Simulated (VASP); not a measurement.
Here is a VASP 6.6.1 calculation.

Contents of INCAR:

```
SYSTEM = Ta2F
  ALGO = Normal
  EDIFF = 1E-6
  ENCUT = 520
  GGA = PE
  ISIF = 2
  ISMEAR = 0
  LASPH = .TRUE.
  LCHARG = .FALSE.
  LREAL = .FALSE.
  LWAVE = .FALSE.
  NBANDS = 22
  NELM = 60
  PREC = Accurate
  SIGMA = 0.1
```

The input KPOINTS:

```
k-points
0
G
  6 6 4
  0 0 0
```

File POSCAR:

```
Ta2F
1.0
    2.7567820518      0.0000000000      0.0000000000
    0.0000000000      2.7567820518      0.0000000000
    0.0000000000      0.0000000000      6.9776855220
Ta F
2 1
Direct
    0.0000000000      0.0000000000      0.3127393092
    0.0000000000      0.0000000000      0.7134551431
    0.0000000000      0.0000000000      0.0130999577
```

Potentials or basis: VASP PAW PBE potentials, release 64 (Ta_pv, F).

The run is started by

```sh
$ cat potpaw_PBE.64/Ta_pv/POTCAR potpaw_PBE.64/F/POTCAR > POTCAR
$ mpirun -np 1 vasp_std > vasp.out
```

Problem. Estimate the largest force.

Solution. 0.043 eV/Å.

Problem. Estimate the pressure.

Solution. 0.1 GPa.

Forces in eV/Å, atoms in the order of the input:
```
Ta   0.000  0.000  0.043
Ta   0.000  0.000 -0.043
F    0.000  0.000  0.000
```

Caveat: the k points lie up to 0.38 Å⁻¹ apart, too coarse for converged energies and pressures of a metal.

The PBE single point behind this (3 atoms in its input) took 14 s on one MPI rank of Intel Xeon 6975P-C (Granite Rapids). The host was shared with other jobs.
